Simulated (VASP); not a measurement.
# GaSb (Immm) in VASP: single point with PBEsol

Aim: the single point of GaSb with PBEsol.

Program: VASP 6.6.1. These are calculated values, not measurements. Logs are shortened: lines on timing, memory, paths and dates and some standing lists are left out, and cuts for length are marked.

### 1 The cell of the first run

The structure is orthorhombic, space group Immm (No. 71). Conventional cell: a = 3.112 Å, b = 5.350 Å, c = 5.787 Å, α = 90.00°, β = 90.00°, γ = 90.00°. Ga (site symmetry mmm) has 6 Sb at 2.89 to 3.09 Å and 2 Ga at 3.11 Å within 3.8 Å. Sb (site symmetry mmm) has 6 Ga at 2.89 to 3.09 Å and 2 Sb at 3.11 Å within 3.8 Å.

### 2 Single point, PBEsol

The input, INCAR:

```
SYSTEM = GaSb
PREC = Accurate
ENCUT = 500
EDIFF = 1E-6
ISMEAR = -1
SIGMA = 0.05
LREAL = .False.
LASPH = .True.
NELM = 120
ALGO = Normal
ISIF = 2
LWAVE = .False.
LCHARG = .False.
GGA = PS
NBANDS = 16
GGA_COMPAT = .False.
```

The input, KPOINTS:

```
Automatic mesh
0
Gamma
  7 7 7
  0 0 0
```

The input, POSCAR:

```
GaSb
1.0
   -1.5559010000      2.6750030000      2.8933130000
    1.5559010000     -2.6750030000      2.8933130000
    1.5559010000      2.6750030000     -2.8933130000
Ga Sb
1 1
Direct
    0.0000000000      0.0000000000      0.0000000000
    0.5000000000      0.5000000000      0.0000000000
```

Potentials or basis: VASP PAW PBE potentials, release 64 (Ga_d, Sb).

Run with:

```
> cat potpaw_PBE.64/Ga_d/POTCAR potpaw_PBE.64/Sb/POTCAR > POTCAR
> mpirun -np 1 vasp_std > vasp.out
```

OUTCAR:

```text
SYSTEM = GaSb
   PREC = Accurate
   ENCUT = 500
   EDIFF = 1E-6
   ISMEAR = -1
   LREAL = .False.
   LASPH = .True.
   NELM = 120
   ISIF = 2
   GGA = PS

 ion  position               nearest neighbor table
   1  0.000  0.000  0.000-   2 2.89   2 2.89   2 3.09   2 3.09   2 3.09   2 3.09
   2  0.500  0.500  0.000-   1 2.89   1 2.89   1 3.09   1 3.09   1 3.09   1 3.09

  LATTYP: Found a body centered orthorhombic cell.
 ALAT       =     3.1118020000
 B/A-ratio  =     1.7192629865
 C/A-ratio  =     1.8595739703

  Lattice vectors:

 A1 = (  -1.5559010000,   2.6750030000,   2.8933130000)
 A2 = (   1.5559010000,  -2.6750030000,   2.8933130000)
 A3 = (   1.5559010000,   2.6750030000,  -2.8933130000)

Analysis of symmetry for initial positions (statically):
=====================================================================
 Subroutine PRICEL returns:
 Original cell was already a primitive cell.

 Routine SETGRP: Setting up the symmetry group for a
 body centered orthorhombic supercell.

 Subroutine GETGRP returns: Found  8 space group operations
 (whereof  8 operations were pure point group operations)
 out of a pool of  8 trial point group operations.

The static configuration has the point symmetry D_2h.

Analysis of symmetry for dynamics (positions and initial velocities):
=====================================================================
 Subroutine PRICEL returns:
 Original cell was already a primitive cell.

 Routine SETGRP: Setting up the symmetry group for a
 body centered orthorhombic supercell.

 Subroutine GETGRP returns: Found  8 space group operations
 (whereof  8 operations were pure point group operations)
 out of a pool of  8 trial point group operations.

The dynamic configuration has the point symmetry D_2h.

 Subroutine INISYM returns: Found  8 space group operations
 (whereof  8 operations are pure point group operations),
 and found     1 'primitive' translations

----------------------------------------------------------------------------------------

                                     Primitive cell

  volume of cell :      48.1683

  direct lattice vectors                    reciprocal lattice vectors
    -1.555901000  2.675003000  2.893313000     0.000000000  0.186915678  0.172812274
[... 81 lines left out ...]
   LNONCOLLINEAR =      F non collinear calculations
   LSORBIT =      F    spin-orbit coupling
   LASPH  =      T    aspherical Exc in radial PAW
   ENCUT  =  500.0 eV  36.75 Ry    6.06 a.u.   7.72  7.72  7.72*2*pi/ulx,y,z
   NELM   =    120;   NELMIN=  2; NELMDL= -5     # of ELM steps
   EDIFF  = 0.1E-05   stopping-criterion for ELM
   LREAL  =      F    real-space projection
   EDIFFG = 0.1E-04   stopping-criterion for IOM
   NSW    =      0    number of steps for IOM
   IBRION =     -1    ionic relax: 0-MD 1-quasi-New 2-CG
   NFREE  =      0    steps in history (QN), initial steepest desc. (CG)
   ISIF   =      2    stress and relaxation
   ISYM   =      2    0-nonsym 1-usesym 2-fastsym
   POTIM  = 0.5000    time-step for ionic-motion
   TEBEG  =    0.0;   TEEND  =   0.0 temperature during run
   PSTRESS=    0.0 pullay stress
   NELECT =      18.0000    total number of electrons
   NUPDOWN=      -1.0000    fix difference up-down
   EMIN   =  10.00;   EMAX   =-10.00  energy-range for DOS
   EFERMI =   0.00;   METHOD = LEGACY
   ISMEAR =    -1;   SIGMA  =   0.05  broadening in eV -4-tet -1-fermi 0-gaus
   EFERMI_NEDOS =   21; number of points for ismear=-14 and -15
   IALGO  =     38    algorithm
   IMIX   =      4    mixing-type and parameters
     AMIX     =   0.40;   BMIX     =  1.00
     AMIX_MAG =   1.60;   BMIX_MAG =  1.00
  volume/ion in A,a.u.               =      24.08       162.53
  Fermi-wavevector in a.u.,A,eV,Ry     =   1.179176  2.228319 18.918287  1.390455
  Thomas-Fermi vector in A             =   2.315491
   LORBIT       =      0    0 simple, 1 ext, 2 COOP (PROOUT), +10 PAW based schemes
   GGA     = PS    functional components
   LHFCALC =     F    Hartree Fock is set to
   AEXX    =    0.0000 exact exchange contribution
   IVDW    =     0    specifies the selected vdW correction
   LEPSILON=     F    determine dielectric tensor
   LRPA    =     F    only Hartree local field effects (RPA)
 non-spin polarized calculation
  energy-cutoff  :      500.00
  volume of cell :       48.17
 maximum number of plane-waves:      1234
   NGX = 15   NGY = 15   NGZ = 15

 number of electron      17.9999989 magnetization

 Free energy of the ion-electron system (eV)
  ---------------------------------------------------
  ext. energy  EPLUGINS =         0.00000000
  ---------------------------------------------------
  free energy    TOTEN  =        -7.90734832 eV

  energy without entropy =       -7.90291211  energy(sigma->0) =       -7.90513021

 E-fermi :   6.3743     XC(G=0): -10.3751

 val. band max:        6.3416240311   @ k =   0.0000   0.4286  -0.0000
 cond. band min:       6.4292736811   @ k =  -0.1429   0.2857   0.1429
 fundamental gap:      0.0876496500
 Fermi energy:         6.3742962575

 k-point     1 :       0.0000    0.0000    0.0000
  band No.  band energies     occupation
      1      -8.4694      2.00000
      2      -8.3751      2.00000
      3      -8.3730      2.00000
      4      -8.3571      2.00000
      5      -8.3233      2.00000
      6      -5.5429      2.00000
[... 433 lines left out ...]
      3      -8.3797      2.00000
      4      -8.3503      2.00000
      5      -8.3183      2.00000
      6      -2.4047      2.00000
[... 8 lines left out ...]
     15      15.0091      0.00000
     16      15.3373      0.00000

 [... further k-points ...]

------------------------ aborting loop because EDIFF is reached ----------------------------------------

  FORCE on cell =-STRESS in cart. coord.  units (eV):
  Direction    XX          YY          ZZ          XY          YZ          ZX
  --------------------------------------------------------------------------------------
  -------------------------------------------------------------------------------------
  Total       -0.8353238     -0.9985774     -1.1744833      0.0000000      0.0000000      0.0000000
  in kB      -27.7845764    -33.2147255    -39.0657158      0.0000000      0.0000000      0.0000000
  external PRESSURE =     -33.3550059 kB  Pullay stress =       0.0000000 kB

 VOLUME and BASIS-vectors are now :
 -----------------------------------------------------------------------------
  energy-cutoff  :      500.00
  volume of cell :       48.17
      direct lattice vectors                 reciprocal lattice vectors
    -1.555901000  2.675003000  2.893313000     0.000000000  0.186915678  0.172812274
     1.555901000 -2.675003000  2.893313000     0.321357207  0.000000000  0.172812274
     1.555901000  2.675003000 -2.893313000     0.321357207  0.186915678  0.000000000

 POSITION                                       TOTAL-FORCE (eV/Angst)
 -----------------------------------------------------------------------------------
      0.00000      0.00000      0.00000        -0.000000      0.000000      0.000000
      0.00000      0.00000      2.89331         0.000000     -0.000000     -0.000000
 -----------------------------------------------------------------------------------
    total drift:                                0.000000      0.000000     -0.000000

  FREE ENERGIE OF THE ION-ELECTRON SYSTEM (eV)
  ---------------------------------------------------
  free  energy   TOTEN  =        -7.9073483158 eV

  energy  without entropy=       -7.9029121100  energy(sigma->0) =       -7.90513021
```

OSZICAR:

```text
N       E                     dE             d eps       ncg     rms          rms(c)
DAV:   1     0.769899085519E+02    0.76990E+02   -0.84255E+03  2088   0.144E+03
DAV:   2    -0.241358517909E+01   -0.79403E+02   -0.76667E+02  2392   0.293E+02
DAV:   3    -0.785460362199E+01   -0.54410E+01   -0.54207E+01  2440   0.601E+01
DAV:   4    -0.794155161834E+01   -0.86948E-01   -0.86936E-01  2624   0.844E+00
DAV:   5    -0.794349154013E+01   -0.19399E-02   -0.19398E-02  2576   0.116E+00    0.228E+00
DAV:   6    -0.791377202522E+01    0.29720E-01   -0.58636E-02  2680   0.401E+00    0.126E+00
DAV:   7    -0.790788015196E+01    0.58919E-02   -0.11402E-02  3184   0.128E+00    0.294E-01
DAV:   8    -0.790735010753E+01    0.53004E-03   -0.14023E-03  2672   0.495E-01    0.286E-02
DAV:   9    -0.790734846212E+01    0.16454E-05   -0.73986E-05  2488   0.688E-02    0.152E-02
DAV:  10    -0.790734831578E+01    0.14633E-06   -0.53109E-06  2736   0.253E-02
   1 F= -.79073483E+01 E0= -.79051302E+01  d E =-.443621E-02
```

Run time: 29 s. Hardware: 1 thread of AMD EPYC 7R13 (Zen 3), shared host; peak memory 0.17 GiB.

What came out:

```yaml
Free_energy: -7.9073 eV
Pressure: -3.3 GPa
Band_gap_on_the_k_mesh: zero (bands 9 and 10 overlap by 4.05 eV)
```

Caveat: the cell stands under tension; the PAW data sets were made with another functional, which shifts forces and pressure a little; spin-orbit coupling is left out, which moves the levels of the heavy elements.

The gap in the log of VASP goes by the Fermi energy; the results here count the filled bands.